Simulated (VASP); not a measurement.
# BN (P6_3mc) in VASP: notebook

The runs below take BN through single point, with PBE+D4.

All numbers are computed with VASP 6.6.1; they aren't measurements. Logs are shortened: lines on timing, memory, paths and dates and some standing lists are left out, and cuts for length are marked.

### Step 1. The cell of the first run

It takes space group P6_3mc (No. 186, hexagonal). Conventional cell: a = 2.519 Å, b = 2.519 Å, c = 4.256 Å, α = 90.00°, β = 90.00°, γ = 120.00°. Within 2.1 Å of B (site symmetry 3m) lie 4 N at 1.55 to 1.60 Å. N (site symmetry 3m) has 4 B at 1.55 to 1.60 Å within 2.1 Å.

### Step 2. Single point, PBE+D4

Input file INCAR:

```
PREC = Accurate
ENCUT = 600
EDIFF = 1E-6
ISMEAR = 0
SIGMA = 0.05
LREAL = F
LASPH = T
NELM = 120
ALGO = Normal
ISIF = 2
LWAVE = F
LCHARG = F
GGA = PE
IVDW = 13
NBANDS = 16
GGA_COMPAT = F
```

Input file KPOINTS:

```
Automatic mesh
0
Gamma
  12 12 6
```

Input file POSCAR:

```
BN
1.0
    2.5190933333      0.0000000000      0.0000000000
   -1.2595466667      2.1815984000      0.0000000000
    0.0000000000      0.0000000000      4.2555515517
B N
2 2
Direct
    0.6666666667      0.3333333333      0.0000000000
    0.3333333333      0.6666666667      0.5000000000
    0.6666666667      0.3333333333      0.3750000000
    0.3333333333      0.6666666667      0.8750000000
```

Potentials or basis: VASP PAW PBE potentials, release 64 (B, N).

Command:

```bash
$ cat potpaw_PBE.64/B/POTCAR potpaw_PBE.64/N/POTCAR > POTCAR
$ mpirun -np 1 vasp_std > vasp.out
```

OUTCAR:

```text
PREC = Accurate
   ENCUT = 600
   EDIFF = 1E-6
   ISMEAR = 0
   LREAL = F
   LASPH = T
   NELM = 120
   ISIF = 2
   GGA = PE
   IVDW = 13

 ion  position               nearest neighbor table
   1  0.667  0.333  0.000-   4 1.55   4 1.55   4 1.55   3 1.60
   2  0.333  0.667  0.500-   3 1.55   3 1.55   3 1.55   4 1.60
   3  0.667  0.333  0.375-   2 1.55   2 1.55   2 1.55   1 1.60
   4  0.333  0.667  0.875-   1 1.55   1 1.55   1 1.55   2 1.60

  LATTYP: Found a hexagonal cell.
 ALAT       =     2.5190933333
 C/A-ratio  =     1.6893187305

  Lattice vectors:

 A1 = (   2.5190933333,   0.0000000000,   0.0000000000)
 A2 = (  -1.2595466667,   2.1815984000,   0.0000000000)
 A3 = (   0.0000000000,   0.0000000000,   4.2555515517)

Analysis of symmetry for initial positions (statically):
=====================================================================
 Subroutine PRICEL returns:
 Original cell was already a primitive cell.

 Routine SETGRP: Setting up the symmetry group for a
 hexagonal supercell.

 Subroutine GETGRP returns: Found 12 space group operations
 (whereof  6 operations were pure point group operations)
 out of a pool of 24 trial point group operations.

The static configuration has the point symmetry C_3v.
 The point group associated with its full space group is C_6v.

Analysis of symmetry for dynamics (positions and initial velocities):
=====================================================================
 Subroutine PRICEL returns:
 Original cell was already a primitive cell.

 Routine SETGRP: Setting up the symmetry group for a
 hexagonal supercell.

 Subroutine GETGRP returns: Found 12 space group operations
 (whereof  6 operations were pure point group operations)
 out of a pool of 24 trial point group operations.

The dynamic configuration has the point symmetry C_3v.
 The point group associated with its full space group is C_6v.

 Subroutine INISYM returns: Found 12 space group operations
 (whereof  6 operations are pure point group operations),
 and found     1 'primitive' translations

----------------------------------------------------------------------------------------

                                     Primitive cell

  volume of cell :      23.3870

  direct lattice vectors                    reciprocal lattice vectors
     2.519093333  0.000000000  0.000000000     0.396968221  0.229189754  0.000000000
    -1.259546667  2.181598400  0.000000000     0.000000000  0.458379507  0.000000000
     0.000000000  0.000000000  4.255551552     0.000000000  0.000000000  0.234987166

  length of vectors
     2.519093333  2.519092969  4.255551552     0.458379441  0.458379507  0.234987166

  position of ions in fractional coordinates (direct lattice)
     0.666666667  0.333333333  0.000000000
     0.333333333  0.666666667  0.500000000
     0.666666667  0.333333333  0.375000000
     0.333333333  0.666666667  0.875000000

  ion indices of the primitive-cell ions
   primitive index   ion index
                 1           1
                 2           2
                 3           3
                 4           4

----------------------------------------------------------------------------------------

 KPOINTS: Automatic mesh

Automatic generation of k-mesh.
 Grid dimensions read from file:
 generate k-points for:   12   12    6

 Generating k-lattice:

  Cartesian coordinates                     Fractional coordinates (reciprocal lattice)
     0.033080685  0.019099146  0.000000000     0.083333333  0.000000000  0.000000000
     0.000000000  0.038198292  0.000000000     0.000000000  0.083333333  0.000000000
     0.000000000  0.000000000  0.039164528     0.000000000  0.000000000  0.166666667

  Length of vectors
     0.038198287  0.038198292  0.039164528

  Shift w.r.t. Gamma in fractional coordinates (k-lattice)
     0.000000000  0.000000000  0.000000000

 Subroutine IBZKPT returns following result:
 ===========================================

 Found     76 irreducible k-points:

 Following reciprocal coordinates:
            Coordinates               Weight
  0.000000  0.000000  0.000000      1.000000
  0.083333  0.000000  0.000000      6.000000
  0.166667  0.000000  0.000000      6.000000
  0.250000  0.000000  0.000000      6.000000
  0.333333  0.000000  0.000000      6.000000
  0.416667  0.000000  0.000000      6.000000
[... 16 lines left out ...]
  0.250000  0.000000  0.166667     12.000000
  0.333333  0.000000  0.166667     12.000000
 [... further k-points ...]
   k-points           NKPTS =     76   k-points in BZ     NKDIM =     76   number of bands    NBANDS=     16
   number of dos      NEDOS =    301   number of ions     NIONS =      4
   total plane-waves  NPLWV =  14400
   dimension x,y,z NGX =    20 NGY =   20 NGZ =   36
   dimension x,y,z NGXF=    40 NGYF=   40 NGZF=   72
   ions per type =               2   2
   NGX,Y,Z   is equivalent  to a cutoff of  13.20, 13.20, 14.06 a.u.
   NGXF,Y,Z  is equivalent  to a cutoff of  26.40, 26.40, 28.13 a.u.
 SYSTEM =  unknown system
   PREC   = accura    normal or accurate (medium, high low for compatibility)
   ISTART =      0    job   : 0-new  1-cont  2-samecut
   ICHARG =      2    charge: 1-file 2-atom 10-const
   ISPIN  =      1    spin polarized calculation?
   LNONCOLLINEAR =      F non collinear calculations
   LSORBIT =      F    spin-orbit coupling
   LASPH  =      T    aspherical Exc in radial PAW
   ENCUT  =  600.0 eV  44.10 Ry    6.64 a.u.   5.03  5.03  8.50*2*pi/ulx,y,z
   NELM   =    120;   NELMIN=  2; NELMDL= -5     # of ELM steps
   EDIFF  = 0.1E-05   stopping-criterion for ELM
   LREAL  =      F    real-space projection
   EDIFFG = 0.1E-04   stopping-criterion for IOM
   NSW    =      0    number of steps for IOM
   IBRION =     -1    ionic relax: 0-MD 1-quasi-New 2-CG
   NFREE  =      0    steps in history (QN), initial steepest desc. (CG)
   ISIF   =      2    stress and relaxation
   ISYM   =      2    0-nonsym 1-usesym 2-fastsym
   POTIM  = 0.5000    time-step for ionic-motion
   TEBEG  =    0.0;   TEEND  =   0.0 temperature during run
   PSTRESS=    0.0 pullay stress
   NELECT =      16.0000    total number of electrons
   NUPDOWN=      -1.0000    fix difference up-down
   EMIN   =  10.00;   EMAX   =-10.00  energy-range for DOS
   EFERMI =   0.00;   METHOD = LEGACY
   ISMEAR =     0;   SIGMA  =   0.05  broadening in eV -4-tet -1-fermi 0-gaus
   EFERMI_NEDOS =   21; number of points for ismear=-14 and -15
   IALGO  =     38    algorithm
   IMIX   =      4    mixing-type and parameters
     AMIX     =   0.40;   BMIX     =  1.00
     AMIX_MAG =   1.60;   BMIX_MAG =  1.00
  volume/ion in A,a.u.               =       5.85        39.46
  Fermi-wavevector in a.u.,A,eV,Ry     =   1.442524  2.725976 28.312048  2.080877
  Thomas-Fermi vector in A             =   2.561035
   LORBIT       =      0    0 simple, 1 ext, 2 COOP (PROOUT), +10 PAW based schemes
   GGA     = PE    functional components
   LHFCALC =     F    Hartree Fock is set to
   AEXX    =    0.0000 exact exchange contribution
   IVDW    =    13    specifies the selected vdW correction
   LEPSILON=     F    determine dielectric tensor
   LRPA    =     F    only Hartree local field effects (RPA)
 non-spin polarized calculation
 Gauss-broadening in eV      SIGMA  =   0.05
  energy-cutoff  :      600.00
  volume of cell :       23.39
 maximum number of plane-waves:       801
 NGX is ok and might be reduce to    20

 number of electron      16.0000001 magnetization

 Free energy of the ion-electron system (eV)
  ---------------------------------------------------
  ext. energy  EPLUGINS =         0.00000000
  ---------------------------------------------------
  free energy    TOTEN  =       -34.80451653 eV

  energy without entropy =      -34.80451653  energy(sigma->0) =      -34.80451653

 E-fermi :   7.9746     XC(G=0): -12.8649

 val. band max:        7.6993303644   @ k =   0.0000   0.0000   0.0000
 cond. band min:      12.8262150163   @ k =   0.3333   0.3333   0.0000
 fundamental gap:      5.1268846519
 Fermi energy:         7.9746091864

 k-point     1 :       0.0000    0.0000    0.0000
  band No.  band energies     occupation
      1     -12.8408      2.00000
      2      -8.8263      2.00000
      3      -3.3685      2.00000
      4       5.7114      2.00000
      5       5.7114      2.00000
      6       7.3684      2.00000
[... 8 lines left out ...]
     15      19.6978      0.00000
     16      23.7653      0.00000

 k-point     2 :       0.0833    0.0000    0.0000
  band No.  band energies     occupation
      1     -12.6859      2.00000
      2      -8.7045      2.00000
      3      -3.2139      2.00000
      4       5.0055      2.00000
      5       5.4207      2.00000
      6       7.1120      2.00000
[... 8 lines left out ...]
     15      20.1492      0.00000
     16      23.5445      0.00000

 k-point     3 :       0.1667    0.0000    0.0000
  band No.  band energies     occupation
      1     -12.2262      2.00000
      2      -8.3542      2.00000
      3      -2.7561      2.00000
      4       3.3018      2.00000
      5       4.7392      2.00000
      6       5.6590      2.00000
[... 8 lines left out ...]
     15      21.3204      0.00000
     16      22.9463      0.00000

 k-point     4 :       0.2500    0.0000    0.0000
  band No.  band energies     occupation
      1     -11.4786      2.00000
      2      -7.8341      2.00000
      3      -2.0166      2.00000
      4       1.2712      2.00000
      5       3.8398      2.00000
      6       3.9768      2.00000
[... 8 lines left out ...]
     15      22.8269      0.00000
     16      23.2297      0.00000
[... 324 lines left out ...]
 k-point    22 :       0.1667    0.0000    0.1667
  band No.  band energies     occupation
      1     -12.0670      2.00000
      2      -8.8572      2.00000
      3      -1.9848      2.00000
      4       3.4369      2.00000
      5       4.8641      2.00000
      6       5.2556      2.00000
[... 8 lines left out ...]
     15      21.0203      0.00000
     16      22.9028      0.00000

 k-point    23 :       0.2500    0.0000    0.1667
  band No.  band energies     occupation
      1     -11.3243      2.00000
      2      -8.2839      2.00000
      3      -1.3728      2.00000
      4       1.4683      2.00000
      5       3.4470      2.00000
      6       4.1089      2.00000
[... 8 lines left out ...]
     15      22.5010      0.00000
     16      23.2725      0.00000

 k-point    24 :       0.3333    0.0000    0.1667
  band No.  band energies     occupation
      1     -10.3405      2.00000
      2      -7.6521      2.00000
      3      -1.1430      2.00000
      4       0.2147      2.00000
      5       1.6110      2.00000
      6       3.4722      2.00000
[... 8 lines left out ...]
     15      23.8897      0.00000
     16      24.0974      0.00000

 [... further k-points ...]

------------------------ aborting loop because EDIFF is reached ----------------------------------------

  DFT-D4 for vdW energy calculation

  Edisp (eV):   -0.96177

  FORCE on cell =-STRESS in cart. coord.  units (eV):
  Direction    XX          YY          ZZ          XY          YZ          ZX
  --------------------------------------------------------------------------------------
  -------------------------------------------------------------------------------------
  Total       1.38423     1.38423    -1.68403    -0.00000    -0.00000     0.00000
  in kB      94.82961    94.82957  -115.36811    -0.00000    -0.00000     0.00000
  external pressure =       24.76 kB  Pullay stress =        0.00 kB

 VOLUME and BASIS-vectors are now :
 -----------------------------------------------------------------------------
  energy-cutoff  :      600.00
  volume of cell :       23.39
      direct lattice vectors                 reciprocal lattice vectors
     2.519093333  0.000000000  0.000000000     0.396968221  0.229189754  0.000000000
    -1.259546667  2.181598400  0.000000000     0.000000000  0.458379507  0.000000000
     0.000000000  0.000000000  4.255551552     0.000000000  0.000000000  0.234987166

 POSITION                                       TOTAL-FORCE (eV/Angst)
 -----------------------------------------------------------------------------------
      1.25955      0.72720      0.00000        -0.000000      0.000000      0.066911
     -0.00000      1.45440      2.12778         0.000000     -0.000000      0.066911
      1.25955      0.72720      1.59583         0.000000      0.000000     -0.066911
     -0.00000      1.45440      3.72361        -0.000000     -0.000000     -0.066911
 -----------------------------------------------------------------------------------
    total drift:                                0.000000      0.000000     -0.000481

  FREE ENERGIE OF THE ION-ELECTRON SYSTEM (eV)
  ---------------------------------------------------
  free  energy   TOTEN  =       -35.7662819035 eV

  energy  without entropy=      -35.7662819035  energy(sigma->0) =      -35.76628190
```

Run time: 24 s. Hardware: 1 thread of Intel Xeon (Emerald Rapids), shared host; peak memory 0.15 GiB.

What came out:

```yaml
Free_energy: -35.7663 eV
Pressure: 2.5 GPa
Largest_force: 0.067 eV/Å
Band_gap_on_the_k_mesh: 5.13 eV (least direct gap 7.96 eV)
Dispersion_energy_per_atom: -0.240 eV
```

Forces in eV/Å, atoms in the order of the input:
```
B    0.000  0.000  0.067
B    0.000  0.000  0.067
N    0.000  0.000 -0.067
N    0.000  0.000 -0.067
```

Stress tensor (GPa, compression positive):
```
  9.48   0.00   0.00
  0.00   9.48   0.00
  0.00   0.00 -11.54
```

Levels at points of the mesh, in eV from the valence-band top:
```
           k point  band 6  band 7  band 8  band 9  band 10  band 11
(0.00, 0.00, 0.00)   -0.33    0.00    0.00    7.96     8.62     8.62
(0.50, 0.00, 0.00)   -4.92   -4.41   -2.22    6.96     7.86    10.84
(0.00, 0.00, 0.50)   -1.10   -1.10   -1.10    9.86     9.86    10.12
(0.50, 0.00, 0.50)   -3.77   -3.69   -3.69    6.55     6.55    10.01
```

Caveat: the stress differs along the axes, from -12 to 9 GPa. A k mesh can miss the band edges.

### Step 3. Single point, PBE+D4

Input file INCAR:

```
SYSTEM = BN
PREC     = Accurate       ! precision mode
ENCUT    = 600            ! plane-wave cutoff, eV
EDIFF    = 1E-6           ! SCF threshold, eV
ISMEAR   = 0              ! smearing method
SIGMA    = 0.05           ! smearing width, eV
LREAL    = .False.        ! projectors in reciprocal space
LASPH    = .True.         ! aspherical terms in the spheres
NELM     = 120            ! most SCF steps
ALGO     = Normal         ! electronic algorithm
ISIF     = 2              ! what is computed and relaxed
LWAVE    = .False.        ! write WAVECAR
LCHARG   = .False.        ! write CHGCAR
GGA      = PE             ! functional
IVDW     = 13             ! dispersion correction
NBANDS   = 16             ! bands
GGA_COMPAT= .False.
```

Input file KPOINTS:

```
regular mesh
0
Gamma
  12 12 6
  0 0 0
```

Input file POSCAR:

```
BN
1.0
    2.5021866667      0.0000000000      0.0000000000
   -1.2510933333      2.1669568000      0.0000000000
    0.0000000000      0.0000000000      4.3132532871
B N
2 2
Direct
    0.6666666667      0.3333333333      0.0000000000
    0.3333333333      0.6666666667      0.5000000000
    0.6666666667      0.3333333333      0.3750000000
    0.3333333333      0.6666666667      0.8750000000
```

Potentials or basis: VASP PAW PBE potentials, release 64 (B, N).

Command:

```bash
$ cat potpaw_PBE.64/B/POTCAR potpaw_PBE.64/N/POTCAR > POTCAR
$ mpirun -np 1 vasp_std > vasp.out
```

OUTCAR:

```text
SYSTEM = BN
   PREC = Accurate
   ENCUT = 600
   EDIFF = 1E-6
   ISMEAR = 0
   LREAL = .False.
   LASPH = .True.
   NELM = 120
   ISIF = 2
   GGA = PE
   IVDW = 13

 ion  position               nearest neighbor table
   1  0.667  0.333  0.000-   4 1.54   4 1.54   4 1.54   3 1.62
   2  0.333  0.667  0.500-   3 1.54   3 1.54   3 1.54   4 1.62
   3  0.667  0.333  0.375-   2 1.54   2 1.54   2 1.54   1 1.62
   4  0.333  0.667  0.875-   1 1.54   1 1.54   1 1.54   2 1.62

  LATTYP: Found a hexagonal cell.
 ALAT       =     2.5021866667
[... 660 lines left out ...]
  FORCE on cell =-STRESS in cart. coord.  units (eV):
  Direction    XX          YY          ZZ          XY          YZ          ZX
  --------------------------------------------------------------------------------------
  -------------------------------------------------------------------------------------
  Total       2.42085     2.42085    -3.48597     0.00000     0.00000     0.00000
  in kB     165.84549   165.84542  -238.81401     0.00000     0.00000     0.00000
  external pressure =       30.96 kB  Pullay stress =        0.00 kB

 VOLUME and BASIS-vectors are now :
 -----------------------------------------------------------------------------
  energy-cutoff  :      600.00
  volume of cell :       23.39
      direct lattice vectors                 reciprocal lattice vectors
     2.502186667  0.000000000  0.000000000     0.399650439  0.230738333  0.000000000
    -1.251093333  2.166956800  0.000000000     0.000000000  0.461476666  0.000000000
     0.000000000  0.000000000  4.313253287     0.000000000  0.000000000  0.231843561

 POSITION                                       TOTAL-FORCE (eV/Angst)
 -----------------------------------------------------------------------------------
      1.25109      0.72232      0.00000         0.000000     -0.000000      0.041447
     -0.00000      1.44464      2.15663        -0.000000     -0.000000      0.041447
      1.25109      0.72232      1.61747         0.000000     -0.000000     -0.041447
     -0.00000      1.44464      3.77410        -0.000000      0.000000     -0.041447
 -----------------------------------------------------------------------------------
    total drift:                                0.000000      0.000000     -0.000516

  FREE ENERGIE OF THE ION-ELECTRON SYSTEM (eV)
  ---------------------------------------------------
  free  energy   TOTEN  =       -35.7056787825 eV

  energy  without entropy=      -35.7056787825  energy(sigma->0) =      -35.70567878
```

stdout:

```text
POSCAR found type information on POSCAR B N
 POSCAR found :  2 types and       4 ions
 scaLAPACK will be used
 LDA part: xc-table for (Slater+PW92), standard interpolation
 POSCAR, INCAR and KPOINTS ok, starting setup
 FFT: planning ... GRIDC
 FFT: planning ... GRID_SOFT
 FFT: planning ... GRID
 WAVECAR not read
 entering main loop
```

It took 32 s on 1 thread of Intel Xeon (Emerald Rapids), shared host; peak memory 0.15 GiB.

Results:

```yaml
Free_energy: -35.7057 eV
Pressure: 3.1 GPa
Largest_force: 0.041 eV/Å
Band_gap_on_the_k_mesh: 5.05 eV (least direct gap 7.29 eV)
Dispersion_energy_per_atom: -0.240 eV
```

Forces on the atoms (eV/Å):
```
B    0.000  0.000  0.041
B    0.000  0.000  0.041
N    0.000  0.000 -0.041
N    0.000  0.000 -0.041
```

Caveat: the stress differs along the axes, from -24 to 17 GPa. A k mesh can miss the band edges.

(Part 1 of 2 ends here.)
